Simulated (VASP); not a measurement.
# TaHO2 (P-6m2) in VASP: single point with PBE

Aim: the single point of TaHO2 with PBE.

Everything below comes from runs of VASP 6.6.1. Logs are shortened: lines on timing, memory, paths and dates and some standing lists are left out, and cuts for length are marked.

## 1. The cell of the first run

Symmetry: P-6m2, No. 187, hexagonal system. Conventional cell: a = 2.944 Å, b = 2.944 Å, c = 5.601 Å, α = 90.00°, β = 90.00°, γ = 120.00°. Within 2.8 Å of Ta (site symmetry -6m2) lie 6 O at 2.10 Å. H (site symmetry -6m2) has 6 O at 2.31 Å and 6 H at 2.94 Å within 3.1 Å. O (site symmetry 3m) has 3 Ta at 2.10 Å and 3 H at 2.31 Å and 1 O at 2.46 Å within 2.8 Å.

## 2. Single point, PBE

Contents of INCAR:

```
SYSTEM = TaHO2
ALGO = Normal
EDIFF = 1E-6
ENCUT = 700
GGA = PE
GGA_COMPAT = .False.
ISIF = 2
ISMEAR = 0
LASPH = .True.
LCHARG = .False.
LREAL = .False.
LWAVE = .False.
NBANDS = 36
NELM = 120
PREC = Accurate
SIGMA = 0.2
```

Contents of KPOINTS:

```
k-points
0
Gamma
  8 4 4
  0 0 0
```

Contents of POSCAR:

```
TaHO2
1.0
    1.4717972446     -2.5492276061      0.0000000000
   -4.4153917339     -2.5492276061      0.0000000000
    0.0000000000      0.0000000000     -5.6014139300
Ta H O
2 2 4
Direct
    0.5000000000      0.8333333333      0.0000000000
    0.0000000000      0.3333333333      0.0000000000
    0.0000000000      0.6666666667      0.5000000000
    0.5000000000      0.1666666667      0.5000000000
    1.0000000000      1.0000000000      0.7799709948
    0.5000000000      0.5000000000      0.7799709948
    1.0000000000      1.0000000000      0.2200290052
    0.5000000000      0.5000000000      0.2200290052
```

Potentials or basis: VASP PAW PBE potentials, release 64 (Ta_sv_GW, H, O).

Run with:

```sh
$ cat potpaw_PBE.64/Ta_sv_GW/POTCAR potpaw_PBE.64/H/POTCAR potpaw_PBE.64/O/POTCAR > POTCAR
$ mpirun -np 1 vasp_std > vasp.out
```

OUTCAR:

```text
SYSTEM = TaHO2
   EDIFF = 1E-6
   ENCUT = 700
   GGA = PE
   ISIF = 2
   ISMEAR = 0
   LASPH = .True.
   LREAL = .False.
   NELM = 120
   PREC = Accurate

 ion  position               nearest neighbor table
   1  0.500  0.833  0.000-   6 2.10   8 2.10   7 2.10   5 2.10   5 2.10   7 2.10   2 2.94   2 2.94
                             2 2.94   2 2.94
   2  0.000  0.333  0.000-   5 2.10   7 2.10   6 2.10   8 2.10   6 2.10   8 2.10   1 2.94   1 2.94
                             1 2.94   1 2.94
   3  0.000  0.667  0.500-
   4  0.500  0.167  0.500-
   5  0.000  0.000  0.780-   2 2.10   1 2.10   1 2.10
   6  0.500  0.500  0.780-   1 2.10   2 2.10   2 2.10
   7  0.000  0.000  0.220-   2 2.10   1 2.10   1 2.10
   8  0.500  0.500  0.220-   1 2.10   2 2.10   2 2.10

  LATTYP: Found a simple orthorhombic cell.
 ALAT       =     2.9435944892
 B/A-ratio  =     1.7320508076
 C/A-ratio  =     1.9029162986

  Lattice vectors:

 A1 = (   1.4717972446,  -2.5492276061,   0.0000000000)
 A2 = (  -4.4153917339,  -2.5492276061,   0.0000000000)
 A3 = (   0.0000000000,   0.0000000000,  -5.6014139300)

Analysis of symmetry for initial positions (statically):
=====================================================================
 Subroutine PRICEL returns following result:

  LATTYP: Found a hexagonal cell.
 ALAT       =     2.9435944892
 C/A-ratio  =     1.9029162986

  Lattice vectors:

 A1 = (  -1.4717972446,   2.5492276061,   0.0000000000)
 A2 = (   2.9435944893,   0.0000000000,   0.0000000000)
 A3 = (   0.0000000000,   0.0000000000,  -5.6014139300)

   2 primitive cells build up your supercell.

 Routine SETGRP: Setting up the symmetry group for a
 simple orthorhombic supercell.

 Subroutine GETGRP returns: Found  4 space group operations
 (whereof  4 operations were pure point group operations)
 out of a pool of  8 trial point group operations.

The static configuration has the point symmetry C_2v.

Analysis of symmetry for dynamics (positions and initial velocities):
=====================================================================
 Subroutine PRICEL returns following result:

  LATTYP: Found a hexagonal cell.
 ALAT       =     2.9435944892
 C/A-ratio  =     1.9029162986

  Lattice vectors:

 A1 = (  -1.4717972446,   2.5492276061,   0.0000000000)
 A2 = (   2.9435944893,   0.0000000000,   0.0000000000)
 A3 = (   0.0000000000,   0.0000000000,  -5.6014139300)

   2 primitive cells build up your supercell.

 Routine SETGRP: Setting up the symmetry group for a
 simple orthorhombic supercell.

 Subroutine GETGRP returns: Found  4 space group operations
 (whereof  4 operations were pure point group operations)
 out of a pool of  8 trial point group operations.

The dynamic configuration has the point symmetry C_2v.

 Subroutine INISYM returns: Found  4 space group operations
 (whereof  4 operations are pure point group operations),
 and found     2 'primitive' translations

----------------------------------------------------------------------------------------

                                     Primitive cell

  volume of cell :      42.0324

  direct lattice vectors                    reciprocal lattice vectors
    -1.471797245  2.549227606  0.000000000     0.000000000  0.392275683  0.000000000
     2.943594489  0.000000000  0.000000000     0.339720707  0.196137841  0.000000000
     0.000000000  0.000000000 -5.601413930     0.000000000  0.000000000 -0.178526353

  length of vectors
     2.943594489  2.943594489  5.601413930     0.392275683  0.392275683  0.178526353

  position of ions in fractional coordinates (direct lattice)
     0.666666667  0.333333333  0.000000000
     0.333333333  0.666666667  0.500000000
     0.000000000  0.000000000  0.779970995
     0.000000000  0.000000000  0.220029005

  ion indices of the primitive-cell ions
   primitive index   ion index
                 1           1
                 2           4
                 3           6
                 4           8

----------------------------------------------------------------------------------------

 KPOINTS: k-points

Automatic generation of k-mesh.
 Grid dimensions read from file:
 generate k-points for:    8    4    4

 Generating k-lattice:

  Cartesian coordinates                     Fractional coordinates (reciprocal lattice)
     0.021232544 -0.036775845  0.000000000     0.125000000  0.000000000  0.000000000
    -0.042465088 -0.024517230  0.000000000     0.000000000  0.250000000  0.000000000
     0.000000000  0.000000000 -0.044631588     0.000000000  0.000000000  0.250000000

  Length of vectors
     0.042465088  0.049034460  0.044631588

  Shift w.r.t. Gamma in fractional coordinates (k-lattice)
     0.000000000  0.000000000  0.000000000

 Subroutine IBZKPT returns following result:
 ===========================================

 Found     45 irreducible k-points:

 Following reciprocal coordinates:
            Coordinates               Weight
  0.000000  0.000000  0.000000      1.000000
  0.125000  0.000000  0.000000      2.000000
  0.250000  0.000000  0.000000      2.000000
  0.375000  0.000000  0.000000      2.000000
  0.500000  0.000000  0.000000      1.000000
  0.000000  0.250000  0.000000      2.000000
[... 16 lines left out ...]
  0.250000  0.250000  0.250000      8.000000
  0.375000  0.250000  0.250000      8.000000
 [... further k-points ...]
   k-points           NKPTS =     45   k-points in BZ     NKDIM =     45   number of bands    NBANDS=     36
   number of dos      NEDOS =    301   number of ions     NIONS =      8
   total plane-waves  NPLWV =  64512
   dimension x,y,z NGX =    28 NGY =   48 NGZ =   48
   dimension x,y,z NGXF=    56 NGYF=   96 NGZF=   96
   ions per type =               2   2   4
   NGX,Y,Z   is equivalent  to a cutoff of  15.81, 15.65, 14.25 a.u.
   NGXF,Y,Z  is equivalent  to a cutoff of  31.63, 31.30, 28.49 a.u.
 SYSTEM =  TaHO2
   PREC   = accura    normal or accurate (medium, high low for compatibility)
   ISTART =      0    job   : 0-new  1-cont  2-samecut
   ICHARG =      2    charge: 1-file 2-atom 10-const
   ISPIN  =      1    spin polarized calculation?
   LNONCOLLINEAR =      F non collinear calculations
   LSORBIT =      F    spin-orbit coupling
   LASPH  =      T    aspherical Exc in radial PAW
   ENCUT  =  700.0 eV  51.45 Ry    7.17 a.u.   6.35 11.00 12.08*2*pi/ulx,y,z
   NELM   =    120;   NELMIN=  2; NELMDL= -5     # of ELM steps
   EDIFF  = 0.1E-05   stopping-criterion for ELM
   LREAL  =      F    real-space projection
[... 7 lines left out ...]
   TEBEG  =    0.0;   TEEND  =   0.0 temperature during run
   PSTRESS=    0.0 pullay stress
   NELECT =      52.0000    total number of electrons
   NUPDOWN=      -1.0000    fix difference up-down
   EMIN   =  10.00;   EMAX   =-10.00  energy-range for DOS
   EFERMI =   0.00;   METHOD = LEGACY
   ISMEAR =     0;   SIGMA  =   0.20  broadening in eV -4-tet -1-fermi 0-gaus
   EFERMI_NEDOS =   21; number of points for ismear=-14 and -15
   IALGO  =     38    algorithm
   IMIX   =      4    mixing-type and parameters
     AMIX     =   0.40;   BMIX     =  1.00
     AMIX_MAG =   1.60;   BMIX_MAG =  1.00
  volume/ion in A,a.u.               =      10.51        70.91
  Fermi-wavevector in a.u.,A,eV,Ry     =   1.394883  2.635947 26.472846  1.945699
  Thomas-Fermi vector in A             =   2.518389
   LORBIT       =      0    0 simple, 1 ext, 2 COOP (PROOUT), +10 PAW based schemes
   GGA     = PE    functional components
   LHFCALC =     F    Hartree Fock is set to
   AEXX    =    0.0000 exact exchange contribution
   IVDW    =     0    specifies the selected vdW correction
   LEPSILON=     F    determine dielectric tensor
   LRPA    =     F    only Hartree local field effects (RPA)
 non-spin polarized calculation
 Gauss-broadening in eV      SIGMA  =   0.20
  energy-cutoff  :      700.00
  volume of cell :       84.06
 maximum number of plane-waves:      3561
 NGX is ok and might be reduce to    28
   NGX = 13   NGY = 21   NGZ = 25

 number of electron      52.0000002 magnetization

 Free energy of the ion-electron system (eV)
  ---------------------------------------------------
  ext. energy  EPLUGINS =         0.00000000
  ---------------------------------------------------
  free energy    TOTEN  =       -63.66766304 eV

  energy without entropy =      -63.59325463  energy(sigma->0) =      -63.63045884

 E-fermi :   5.5438     XC(G=0): -11.1161

 val. band max:        5.5182398101   @ k =   0.3750   0.0000   0.0000
 cond. band min:       5.5591993109   @ k =   0.1250   0.5000   0.2500
 fundamental gap:      0.0409595008
 Fermi energy:         5.5437624898

 k-point     1 :       0.0000    0.0000    0.0000
  band No.  band energies     occupation
      1     -62.9714      2.00000
      2     -62.8956      2.00000
      3     -30.0553      2.00000
      4     -29.6897      2.00000
      5     -29.4325      2.00000
      6     -29.2013      2.00000
[... 28 lines left out ...]
     35      10.3296      0.00000
     36      11.0403      0.00000

 k-point     2 :       0.1250    0.0000    0.0000
  band No.  band energies     occupation
      1     -62.9630      2.00000
      2     -62.8928      2.00000
      3     -30.0072      2.00000
      4     -29.6618      2.00000
      5     -29.4234      2.00000
      6     -29.3046      2.00000
[... 28 lines left out ...]
     35      10.5643      0.00000
     36      11.2641      0.00000

 k-point     3 :       0.2500    0.0000    0.0000
  band No.  band energies     occupation
      1     -62.9414      2.00000
      2     -62.8876      2.00000
      3     -29.8826      2.00000
      4     -29.5896      2.00000
      5     -29.5319      2.00000
      6     -29.4061      2.00000
[... 28 lines left out ...]
     35      11.4706      0.00000
     36      11.9684      0.00000

 k-point     4 :       0.3750    0.0000    0.0000
  band No.  band energies     occupation
      1     -62.9157      2.00000
      2     -62.8865      2.00000
      3     -29.8359      2.00000
      4     -29.7101      2.00000
      5     -29.5999      2.00000
      6     -29.5022      2.00000
[... 28 lines left out ...]
     35      11.4999      0.00000
     36      11.8609      0.00000

 k-point     5 :       0.5000    0.0000    0.0000
  band No.  band energies     occupation
      1     -62.8955      2.00000
      2     -62.8955      2.00000
      3     -29.8650      2.00000
      4     -29.8650      2.00000
      5     -29.4329      2.00000
      6     -29.4329      2.00000
[... 655 lines left out ...]
 k-point    22 :       0.1250    0.2500    0.2500
  band No.  band energies     occupation
      1     -62.9528      2.00000
      2     -62.9032      2.00000
      3     -29.8854      2.00000
      4     -29.6279      2.00000
      5     -29.4592      2.00000
      6     -29.2578      2.00000
[... 28 lines left out ...]
     35      10.8688      0.00000
     36      10.8902      0.00000

 k-point    23 :       0.2500    0.2500    0.2500
  band No.  band energies     occupation
      1     -62.9336      2.00000
      2     -62.8955      2.00000
      3     -29.8661      2.00000
      4     -29.5632      2.00000
      5     -29.5373      2.00000
      6     -29.4330      2.00000
[... 28 lines left out ...]
     35      11.3146      0.00000
     36      11.8621      0.00000

 k-point    24 :       0.3750    0.2500    0.2500
  band No.  band energies     occupation
      1     -62.9115      2.00000
      2     -62.8908      2.00000
      3     -29.9447      2.00000
      4     -29.8265      2.00000
      5     -29.4876      2.00000
      6     -29.4165      2.00000
[... 28 lines left out ...]
     35      11.6261      0.00000
     36      11.9793      0.00000

 [... further k-points ...]
[... 5 lines left out ...]
  --------------------------------------------------------------------------------------
  -------------------------------------------------------------------------------------
  Total        0.0569601      0.0731689      0.0432758     -0.0140373      0.0000000      0.0000000
  in kB        1.0855923      1.3945139      0.8247871     -0.2675339      0.0000000      0.0000000
  external PRESSURE =       1.1016311 kB  Pullay stress =       0.0000000 kB

 VOLUME and BASIS-vectors are now :
 -----------------------------------------------------------------------------
  energy-cutoff  :      700.00
  volume of cell :       84.06
      direct lattice vectors                 reciprocal lattice vectors
     1.471797245 -2.549227606  0.000000000     0.169860353 -0.294206762  0.000000000
    -4.415391734 -2.549227606  0.000000000    -0.169860353 -0.098068921  0.000000000
     0.000000000  0.000000000 -5.601413930     0.000000000  0.000000000 -0.178526353

 POSITION                                       TOTAL-FORCE (eV/Angst)
 -----------------------------------------------------------------------------------
     -2.94359     -3.39897      0.00000         0.062481      0.036073     -0.000000
     -1.47180     -0.84974      0.00000         0.062481      0.036073     -0.000000
     -2.94359     -1.69949     -2.80071        -0.001299     -0.000750     -0.000000
     -0.00000     -1.69949     -2.80071        -0.001299     -0.000750     -0.000000
      0.00000      0.00000     -4.36894        -0.030591     -0.017662      0.045126
     -1.47180     -2.54923     -4.36894        -0.030591     -0.017662      0.045126
      0.00000      0.00000     -1.23247        -0.030591     -0.017662     -0.045126
     -1.47180     -2.54923     -1.23247        -0.030591     -0.017662     -0.045126
 -----------------------------------------------------------------------------------
    total drift:                                0.000017      0.000010      0.000000

  FREE ENERGIE OF THE ION-ELECTRON SYSTEM (eV)
  ---------------------------------------------------
  free  energy   TOTEN  =       -63.6676630434 eV

  energy  without entropy=      -63.5932546296  energy(sigma->0) =      -63.63045884
```

Wall time 5.3 min (1 thread of Intel Xeon Platinum 8259CL at 2.50GHz (Skylake/Cascade Lake), shared host); peak memory 0.37 GiB.

Results:

- Free energy: -63.6677 eV
- Pressure: 0.1 GPa
- Largest force: 0.072 eV/Å
- Band gap on the k mesh: zero (bands 26 and 27 overlap by 0.69 eV)

Forces on the atoms (eV/Å):
```
Ta   0.062  0.036  0.000
Ta   0.062  0.036  0.000
H   -0.001 -0.001  0.000
H   -0.001 -0.001  0.000
O   -0.031 -0.018  0.045
O   -0.031 -0.018  0.045
O   -0.031 -0.018 -0.045
O   -0.031 -0.018 -0.045
```

Levels at points of the mesh, in eV from the Fermi level:
```csv
k point,band 22,band 23,band 24,band 25,band 26,band 27,band 28,band 29,band 30,band 31
"(0.00, 0.00, 0.00)",-3.65,-2.83,-2.73,-1.63,-0.73,0.58,1.95,3.26,3.26,4.08
"(0.50, 0.00, 0.00)",-4.24,-2.82,-2.82,-0.68,-0.68,0.37,0.37,3.59,3.59,5.13
"(0.00, 0.50, 0.00)",-4.27,-2.61,-2.61,-0.79,-0.79,0.19,0.19,3.95,3.95,4.10
"(0.50, 0.50, 0.00)",-3.65,-2.83,-2.83,-0.73,-0.73,0.58,0.58,4.50,4.50,4.79
"(0.00, 0.00, 0.50)",-3.91,-3.73,-3.59,-0.07,0.60,0.65,1.49,3.21,3.30,3.30
"(0.50, 0.00, 0.50)",-4.20,-3.33,-3.33,-0.44,-0.44,0.14,0.14,3.66,3.66,5.14
"(0.00, 0.50, 0.50)",-4.24,-3.58,-3.58,-0.04,-0.04,0.20,0.20,3.99,3.99,4.22
"(0.50, 0.50, 0.50)",-3.73,-3.59,-3.59,-0.07,-0.07,0.60,0.60,4.41,4.41,4.54
```

Caveat: spin-orbit coupling is left out, which moves the levels of the heavy elements.

The gap in the log of VASP goes by the Fermi energy; the results here count the filled bands.